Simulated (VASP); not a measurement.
# MgMn2V4O12 (P1) in VASP: electric field gradients with PBE+U

Aim: the electric field gradients of MgMn2V4O12 with PBE+U.

Everything below comes from runs of VASP 6.6.1. Logs are shortened: lines on timing, memory, paths and dates and some standing lists are left out, and cuts for length are marked.

## Step 1: The cell of the first run

The typed cell holds 19 atoms: a = 5.786 Å, b = 7.122 Å, c = 7.126 Å, α = 79.91°, β = 71.63°, γ = 71.63°.

## Step 2: Electric field gradients, PBE+U, collinear spin, antiferromagnetic start

INCAR reads:

```
SYSTEM = MgMn2V4O12
  ALGO = Normal
  EDIFF = 1E-8
  ENCUT = 520
  GGA = PE
  ISIF = 2
  ISMEAR = -1
  ISPIN = 2
  KPAR = 4
  LASPH = .True.
  LCHARG = .False.
  LDAU = .True.
  LDAUJ = 0 0 0 0
  LDAUL = -1 2 2 -1
  LDAUPRINT = 1
  LDAUTYPE = 2
  LDAUU = 0 3.9 2.1 0
  LEFG = .True.
  LMAXMIX = 4
  LORBIT = 11
  LREAL = Auto
  LWAVE = .False.
  MAGMOM = 0 -4 4 -1 1 -1 1 0 0 0 0 0 0 0 0 0 0 0 0
  NBANDS = 95
  NELM = 150
  PREC = Accurate
  SIGMA = 0.02
```

KPOINTS reads:

```
k-points
0
Gamma
  4 4 4
  0 0 0
```

POSCAR reads:

```
MgMn2V4O12
1.0
    5.7855518286      0.0000000000      0.0000000000
    2.2449638977      6.7591071140      0.0000000000
    2.2459813552      0.5696815997      6.7390189944
Mg Mn V O
1 2 4 12
Direct
    0.7498130000      0.7383050000      0.2621150000
    0.7500670000      0.0926540000      0.9073980000
    0.2500740000      0.9155960000      0.0849030000
    0.8001610000      0.6055730000      0.8098210000
    0.3054040000      0.7946820000      0.6167280000
    0.6999400000      0.1920710000      0.3936670000
    0.1947780000      0.3843490000      0.2045910000
    0.6624480000      0.7942530000      0.9910760000
    0.7589370000      0.3803220000      0.9069790000
    0.1696720000      0.9649120000      0.7930850000
    0.6374220000      0.6871590000      0.5986710000
    0.7404250000      0.0971250000      0.6193680000
    0.1310840000      0.6207840000      0.6787660000
    0.8620850000      0.4039310000      0.3116860000
    0.3414980000      0.8800070000      0.3688220000
    0.3684880000      0.3222300000      0.3787430000
    0.8379260000      0.0090930000      0.2067350000
    0.1598150000      0.6320040000      0.1187850000
    0.3299630000      0.2071710000      0.0350970000
```

Potentials or basis: VASP PAW PBE potentials, release 64 (Mg, Mn_pv, V_sv, O).

Launch:

```bash
cat potpaw_PBE.64/Mg/POTCAR potpaw_PBE.64/Mn_pv/POTCAR potpaw_PBE.64/V_sv/POTCAR potpaw_PBE.64/O/POTCAR > POTCAR
mpirun -np 4 vasp_std > vasp.out
```

OUTCAR:

```text
SYSTEM = MgMn2V4O12
   EDIFF = 1E-8
   ENCUT = 520
   GGA = PE
   ISIF = 2
   ISMEAR = -1
   ISPIN = 2
   LASPH = .True.
   LORBIT = 11
   LREAL = Auto
   NELM = 150
   PREC = Accurate

 ion  position               nearest neighbor table
   1  0.750  0.738  0.262-  17 2.09   8 2.09  15 2.19  18 2.20  14 2.26  11 2.27   7 2.96   5 2.96
                             2 3.24   3 3.32   3 3.32
   2  0.750  0.093  0.907-   9 2.07  12 2.07  10 2.24  19 2.24   8 2.27  17 2.28   1 3.24
   3  0.250  0.916  0.085-  17 2.19   8 2.19  18 2.20  15 2.20  19 2.21  10 2.22   1 3.32   1 3.32

   4  0.800  0.606  0.810-   9 1.69   8 1.84  13 1.88  11 1.93
   5  0.305  0.795  0.617-  10 1.73  15 1.73  13 1.75  11 1.80   1 2.96
   6  0.700  0.192  0.394-  12 1.69  17 1.84  16 1.88  14 1.93
   7  0.195  0.384  0.205-  19 1.73  18 1.73  16 1.75  14 1.80   1 2.96
   8  0.662  0.794  0.991-   4 1.84   1 2.09   3 2.19   2 2.27
   9  0.759  0.380  0.907-   4 1.69   2 2.07
  10  0.170  0.965  0.793-   5 1.73   3 2.22   2 2.24
  11  0.637  0.687  0.599-   5 1.80   4 1.93   1 2.27
  12  0.740  0.097  0.619-   6 1.69   2 2.07
  13  0.131  0.621  0.679-   5 1.75   4 1.88
  14  0.862  0.404  0.312-   7 1.80   6 1.93   1 2.26
  15  0.341  0.880  0.369-   5 1.73   1 2.19   3 2.20
  16  0.368  0.322  0.379-   7 1.75   6 1.88
  17  0.838  0.009  0.207-   6 1.84   1 2.09   3 2.19   2 2.28
  18  0.160  0.632  0.119-   7 1.73   3 2.20   1 2.20
  19  0.330  0.207  0.035-   7 1.73   3 2.21   2 2.24

  Warning from LATTYP: Got some problem with cell dimensions!
  Tried to take original basis but could not verify dimensions!
  LATTYP: Found a triclinic cell.
 ALAT       =     7.1262434971
 B/A-ratio  =     1.2839930798
 C/A-ratio  =     0.8118655826
 COS(alpha) =     0.0001111970
 COS(beta)  =     0.3151704480
 COS(gamma) =     0.6424409390

  Lattice vectors:

 A1 = (   2.2459813552,   0.5696815997,   6.7390189944)
 A2 = (   0.0010174575,  -6.1894255143,   6.7390189944)
 A3 = (   5.7855518286,   0.0000000000,   0.0000000000)

Analysis of symmetry for initial positions (statically):
=====================================================================
 Subroutine PRICEL returns:
 Original cell was already a primitive cell.

 Routine SETGRP: Setting up the symmetry group for a
 triclinic supercell.

 Subroutine GETGRP returns: Found  1 space group operations
 (whereof  1 operations were pure point group operations)
 out of a pool of  2 trial point group operations.

The static configuration has the point symmetry C_1 .

Analysis of symmetry for dynamics (positions and initial velocities):
=====================================================================
 Subroutine PRICEL returns:
 Original cell was already a primitive cell.

 Routine SETGRP: Setting up the symmetry group for a
 triclinic supercell.

 Subroutine GETGRP returns: Found  1 space group operations
 (whereof  1 operations were pure point group operations)
 out of a pool of  2 trial point group operations.

The dynamic configuration has the point symmetry C_1 .

Analysis of structural, dynamic, and magnetic symmetry:
=====================================================================
 Subroutine PRICEL returns:
 Original cell was already a primitive cell.

 Routine SETGRP: Setting up the symmetry group for a
 triclinic supercell.

 Subroutine GETGRP returns: Found  1 space group operations
 (whereof  1 operations were pure point group operations)
 out of a pool of  2 trial point group operations.

The overall configuration has the point symmetry C_1 .
[... 371 lines left out ...]
  o =  0.3834  v = -0.0697  0.8834  0.3171 -0.1593  0.2981  0.0000  0.0000  0.0000  0.0000  0.0000      0.0000  0.0000  0.0000  0.0000  0.0000  0.0000  0.0000  0.0000  0.0000  0.0000
  o =  0.3908  v =  0.1699  0.3123 -0.1109 -0.2404 -0.8964  0.0000  0.0000  0.0000  0.0000  0.0000      0.0000  0.0000  0.0000  0.0000  0.0000  0.0000  0.0000  0.0000  0.0000  0.0000
  o =  0.4047  v =  0.0000  0.0000  0.0000  0.0000  0.0000 -0.1493 -0.2630  0.0174  0.1709  0.9376      0.0000  0.0000  0.0000  0.0000  0.0000  0.0000  0.0000  0.0000  0.0000  0.0000

 number of electron     152.0000007 magnetization      -1.9999913

 Free energy of the ion-electron system (eV)
  ---------------------------------------------------
  ext. energy  EPLUGINS =         0.00000000
  ---------------------------------------------------
  free energy    TOTEN  =      -146.29293429 eV

  energy without entropy =     -146.29293429  energy(sigma->0) =     -146.29293429

 E-fermi :   3.5236     XC(G=0):  -9.5860

 val. band max:        2.9916313614   @ k =   0.0000   0.0000   0.0000
 cond. band min:       3.9343429720   @ k =   0.0000   0.5000   0.5000
 fundamental gap:      0.9427116105
 Fermi energy:         3.5236422842

 spin component 1

 k-point     1 :       0.0000    0.0000    0.0000
  band No.  band energies     occupation
      1     -63.0842      1.00000
      2     -63.0838      1.00000
      3     -61.7553      1.00000
      4     -61.7549      1.00000
      5     -46.7216      1.00000
      6     -46.7097      1.00000
[... 4361 lines left out ...]
     87       5.3932      0.00000
     88       5.5378      0.00000

 [... further k-points ...]

 [bands above 88 left out]

------------------------ aborting loop because EDIFF is reached ----------------------------------------

  FORCE on cell =-STRESS in cart. coord.  units (eV):
  Direction    XX          YY          ZZ          XY          YZ          ZX
  --------------------------------------------------------------------------------------
  -------------------------------------------------------------------------------------
  Total       -2.8435859     -3.5299874     -3.5550284     -0.0007715     -0.0373552     -0.0020700
  in kB      -17.2880549    -21.4611478    -21.6133883     -0.0046902     -0.2271071     -0.0125847
  external PRESSURE =     -20.1208637 kB  Pullay stress =       0.0000000 kB

 VOLUME and BASIS-vectors are now :
 -----------------------------------------------------------------------------
  energy-cutoff  :      520.00
  volume of cell :      263.53
      direct lattice vectors                 reciprocal lattice vectors
     5.785551829  0.000000000  0.000000000     0.172844359 -0.057408374 -0.052752591
     2.244963898  6.759107114  0.000000000     0.000000000  0.147948536 -0.012506799
     2.245981355  0.569681600  6.739018994     0.000000000  0.000000000  0.148389551

 POSITION                                       TOTAL-FORCE (eV/Angst)
 -----------------------------------------------------------------------------------
      6.58426      5.13960      1.76640         0.001163      0.010801     -0.012242
      6.58556      1.14319      6.11497        -0.000785     -0.027539      0.033803
      3.69299      6.23698      0.57216         0.001569      0.017091     -0.015170
      7.80771      4.55447      5.45740        -0.041559     -0.178368      0.115920
      4.93612      5.72268      4.15614        -0.004579      0.102482     -0.030837
      5.36490      1.52249      2.65293         0.041779     -0.108538      0.206180
[... 11 lines left out ...]
      2.61023      4.33945      0.80049        -0.053011     -0.335612      0.150278
      2.45294      1.42029      0.23652         0.017325      0.337156      0.264421
 -----------------------------------------------------------------------------------
    total drift:                                0.002499      0.009347     -0.011439

  FREE ENERGIE OF THE ION-ELECTRON SYSTEM (eV)
  ---------------------------------------------------
  free  energy   TOTEN  =      -146.2929342916 eV

  energy  without entropy=     -146.2929342916  energy(sigma->0) =     -146.29293429

 Electric field gradients (V/A^2)
---------------------------------------------------------------------
 ion       V_xx      V_yy      V_zz      V_xy      V_xz      V_yz
---------------------------------------------------------------------
   1       0.617    -0.440    -0.177     0.596     0.690     2.605
   2      12.910    -7.005    -5.905   -10.741    -9.605    -1.828
   3     -23.756    11.262    12.494     0.819     1.422     0.261
   4      23.832    -8.059   -15.773    13.009    29.064    10.319
   5      11.776    22.706   -34.482   -27.577    16.123   -28.940
   6      23.790   -14.327    -9.463    30.236    10.013    10.282
[... 11 lines left out ...]
  18      -2.048    24.831   -22.783     3.513    -8.968    -2.075
  19       3.032    18.634   -21.666     5.486   -10.053    14.647
---------------------------------------------------------------------

 Electric field gradients after diagonalization (V/A^2)
 (convention: |V_zz| > |V_xx| > |V_yy|)
----------------------------------------------------------------------
 ion       V_xx      V_yy      V_zz     asymmetry (V_yy - V_xx)/ V_zz
----------------------------------------------------------------------
   1       2.698     0.220    -2.917       0.849
   2     -15.621    -4.569    20.190       0.547
   3      12.614    11.216   -23.830       0.059
   4     -31.607   -12.693    44.299       0.427
   5     -46.959   -10.071    57.031       0.647
   6     -31.885   -12.130    44.016       0.449
[... 11 lines left out ...]
  18      25.507     0.626   -26.134       0.952
  19      23.641     6.603   -30.244       0.563
----------------------------------------------------------------------

           NMR quadrupolar parameters

 Cq : quadrupolar parameter    Cq=e*Q*V_zz/h
 eta: asymmetry parameters     (V_yy - V_xx)/ V_zz
 Q  : nuclear electric quadrupole moment in mb (millibarn)
----------------------------------------------------------------------
 ion       Cq(MHz)       eta       Q (mb)
----------------------------------------------------------------------
   1      -0.007       0.849       1.000
   2       0.049       0.547       1.000
   3      -0.058       0.059       1.000
   4       0.107       0.427       1.000
   5       0.138       0.647       1.000
   6       0.106       0.449       1.000
[... 11 lines left out ...]
  18      -0.063       0.952       1.000
  19      -0.073       0.563       1.000
----------------------------------------------------------------------

 total charge

# of ion       s       p       d       tot
------------------------------------------
    1        0.120   0.131   0.055   0.306
    2        0.190   6.170   4.904  11.263
    3        0.185   6.160   4.905  11.249
    4        2.303   6.311   3.033  11.647
    5        2.378   6.404   3.112  11.894
    6        2.303   6.311   3.033  11.647
[... 11 lines left out ...]
   18        1.576   3.438   0.000   5.014
   19        1.578   3.425   0.000   5.004
--------------------------------------------------
tot         28.743  79.257  22.154 130.154

 magnetization (x)

# of ion       s       p       d       tot
------------------------------------------
    1       -0.001  -0.001  -0.000  -0.002
    2       -0.024  -0.025  -4.517  -4.565
    3        0.024   0.022   4.535   4.581
    4       -0.009  -0.009  -0.968  -0.986
    5       -0.001  -0.001  -0.069  -0.072
    6       -0.009  -0.009  -0.967  -0.985
[... 11 lines left out ...]
   18        0.004  -0.005   0.000  -0.001
   19       -0.000   0.003   0.000   0.003
--------------------------------------------------
tot         -0.016   0.177  -2.054  -1.893
```

Wall time 15 min (4 MPI ranks of Intel Xeon 6975P-C (Granite Rapids), shared host); peak memory 1.2 GiB.

Results:

```
Free energy                                           : -146.2929 eV
Pressure                                              : -2.0 GPa
Largest force                                         : 0.590 eV/Å
Band gap on the k mesh                                : 0.94 eV (least direct gap 1.02 eV)
Net moment                                            : -2.00 μB per cell
Site moments                                          : Mg -0.00; Mn -4.57, +4.58; V -0.99, -0.07, -0.98 (each value once); O +0.01, +0.06, +0.00, +0.02, -0.00 (each value once) μB
Largest electric field gradient by atom               : Mg -2.9; Mn +20.2, -23.8; V +44.3, +57.0, +44.0, +57.7; O -21.4, -23.2, -30.2, +34.8, -23.5, +31.5, -26.2, -26.1 (each value once) V/Å²
Valence electrons inside the program's atomic spheres : Mg 0.31; Mn 11.26, 11.25; V 11.65, 11.89 (each value once); O 5.04, 5.01, 5.00, 5.03 (each value once)
```

Forces on the atoms (eV/Å):
```
Mg   0.001  0.011 -0.012
Mn  -0.001 -0.028  0.034
Mn   0.002  0.017 -0.015
V   -0.042 -0.178  0.116
V   -0.005  0.102 -0.031
V    0.042 -0.109  0.206
V    0.008  0.008 -0.101
O    0.029 -0.265 -0.153
O    0.174  0.516 -0.227
O   -0.017 -0.288 -0.312
O   -0.063  0.057  0.145
O   -0.178  0.161 -0.532
O   -0.071  0.168  0.065
O    0.065 -0.155 -0.038
O    0.049 -0.119  0.351
O    0.073 -0.078 -0.161
O   -0.030  0.177  0.251
O   -0.053 -0.336  0.150
O    0.017  0.337  0.264
```

Stress tensor (GPa, compression positive):
```
-1.73  0.00  0.00
 0.00 -2.15 -0.02
 0.00 -0.02 -2.16
```

Electric field gradients, principal values (V/Å²):
| atom | least | middle | greatest (by size) |
| --- | --- | --- | --- |
| 1 Mg | 0.220 | 2.698 | -2.917 |
| 2 Mn | -4.569 | -15.621 | 20.190 |
| 3 Mn | 11.216 | 12.614 | -23.830 |
| 4 V | -12.693 | -31.607 | 44.299 |
| 5 V | -10.071 | -46.959 | 57.031 |
| 6 V | -12.130 | -31.885 | 44.016 |
| 7 V | -10.255 | -47.479 | 57.734 |
| 8 O | 3.674 | 17.699 | -21.372 |
| 9 O | 3.584 | 19.600 | -23.185 |
| 10 O | 6.748 | 23.497 | -30.246 |
| 11 O | -1.905 | -32.886 | 34.791 |
| 12 O | 3.898 | 19.628 | -23.526 |
| 13 O | -8.381 | -23.099 | 31.480 |
| 14 O | -1.641 | -33.136 | 34.777 |
| 15 O | 0.450 | 25.721 | -26.170 |
| 16 O | -8.242 | -23.273 | 31.515 |
| 17 O | 3.973 | 17.386 | -21.359 |
| 18 O | 0.626 | 25.507 | -26.134 |
| 19 O | 6.603 | 23.641 | -30.244 |

Eigenvalues of the final occupation matrices:
```
    site  spin  trace               eigenvalues
site 2 d     1   0.20  0.02 0.02 0.02 0.07 0.08
site 2 d     2   4.72  0.94 0.94 0.94 0.95 0.96
site 3 d     1   4.73  0.94 0.94 0.94 0.95 0.96
site 3 d     2   0.19  0.01 0.02 0.02 0.07 0.08
site 4 d     1   1.05  0.10 0.15 0.22 0.27 0.31
site 4 d     2   2.02  0.18 0.26 0.31 0.38 0.88
site 5 d     1   1.54  0.22 0.24 0.31 0.38 0.39
site 5 d     2   1.61  0.23 0.26 0.35 0.37 0.40
site 6 d     1   1.05  0.10 0.15 0.22 0.27 0.31
site 6 d     2   2.02  0.18 0.26 0.31 0.38 0.88
site 7 d     1   1.55  0.22 0.24 0.31 0.38 0.39
site 7 d     2   1.61  0.23 0.26 0.35 0.37 0.40
```

Caveat: without QUAD_EFG the Cq values of the log hold for a quadrupole moment of 1 mb, not for the nuclei. The state reached can hang on the start; a lower one may exist.
